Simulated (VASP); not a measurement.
A run of VASP 6.6.1:

Contents of INCAR:

```
ALGO = Normal
EDIFF = 1E-6
ENCUT = 500
GGA = PE
GGA_COMPAT = False
ISIF = 2
ISMEAR = 0
LASPH = True
LCHARG = False
LREAL = False
LWAVE = False
NBANDS = 29
NELM = 120
PREC = Accurate
SIGMA = 0.15
```

The input KPOINTS:

```
k-points
0
Gamma
  3 2 2
```

File POSCAR:

```
KZnI3
1.0
    5.6638917217      0.0000000000      0.0000000000
    0.0000000000      4.1430786974      4.1328625342
    0.0000000000     -4.1430786974      4.1328625342
K Zn I
1 1 3
Direct
    0.0000000000     -0.0064929836     -0.0064929836
    0.5000000000      0.5258429141      0.5258429141
    0.0000000000      0.4663994331      0.4663994331
    0.5000000000      0.4721071786      0.9809434278
    0.5000000000      0.9809434278      0.4721071786
```

Potentials or basis: VASP PAW PBE potentials, release 64 (K_sv, Zn, I).

Command:

```sh
$ cat potpaw_PBE.64/K_sv/POTCAR potpaw_PBE.64/Zn/POTCAR potpaw_PBE.64/I/POTCAR > POTCAR
$ mpirun -np 1 vasp_std > vasp.out
```

Hardware: 1 thread of Intel Xeon 8481C, on a shared host.

**Question.** Estimate the wall time of this run.

**Answer.** Wall time 41 s on 1 thread of Intel Xeon 8481C, with other jobs on the host, peak memory 0.31 GiB. Counts: scf iterations 13, k points 6.
